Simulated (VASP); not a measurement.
Here is a VASP 6.6.1 calculation.

Contents of POSCAR:

```
GaAs
1.0
    0.0000000000      2.7753670239      2.7753670239
    2.7753670239      0.0000000000      2.7753670239
    2.7753670239      2.7753670239      0.0000000000
Ga As
1 1
Direct
    0.0000000000      0.0000000000      0.0000000000
    0.2500000000      0.2500000000      0.2500000000
```

Contents of INCAR.step1:

```
SYSTEM = GaAs
PREC = Accurate
ENCUT = 550
ISMEAR = 0
SIGMA = 0.02
LREAL = .FALSE.
LASPH = .TRUE.
NELM = 120
NBANDS = 16
GGA = PE
ALGO = Normal
EDIFF = 1E-5
LWAVE = .TRUE.
LCHARG = .FALSE.
GGA_COMPAT = .FALSE.
```

The input INCAR.step2:

```
SYSTEM = GaAs
PREC = Accurate
ENCUT = 550
EDIFF = 1E-6
ISMEAR = 0
SIGMA = 0.02
LREAL = .FALSE.
LASPH = .TRUE.
NELM = 120
ALGO = Normal
ISIF = 2
LWAVE = .FALSE.
LCHARG = .TRUE.
METAGGA = R2SCAN
LMIXTAU = .TRUE.
LELF = .TRUE.
LVHAR = .TRUE.
NBANDS = 16
ISTART = 1
GGA_COMPAT = .FALSE.
```

Contents of KPOINTS:

```
Automatic mesh
0
G
  8 8 8
  0 0 0
```

Potentials or basis: VASP PAW PBE potentials, release 64 (Ga_d, As).

The run is started by

```console
$ cat potpaw_PBE.64/Ga_d/POTCAR potpaw_PBE.64/As/POTCAR > POTCAR
$ cp INCAR.step1 INCAR
$ mpirun -np 1 vasp_std > vasp.out
$ cp INCAR.step2 INCAR
$ mpirun -np 1 vasp_std > vasp.out
```

(1) Estimate the pressure.

(2) What does it give for the band gap on the k mesh?

Results:

(1) 5.3 GPa.

(2) 1.45 eV.

Caveat: the cell stands under pressure; the PAW data sets were made with another functional, which shifts forces and pressure a little.

Cost: the r2SCAN single point behind this (2 atoms in its input) took 89 s on one MPI rank of Intel Xeon 8481C. The host was shared with other jobs, which can slow a run.
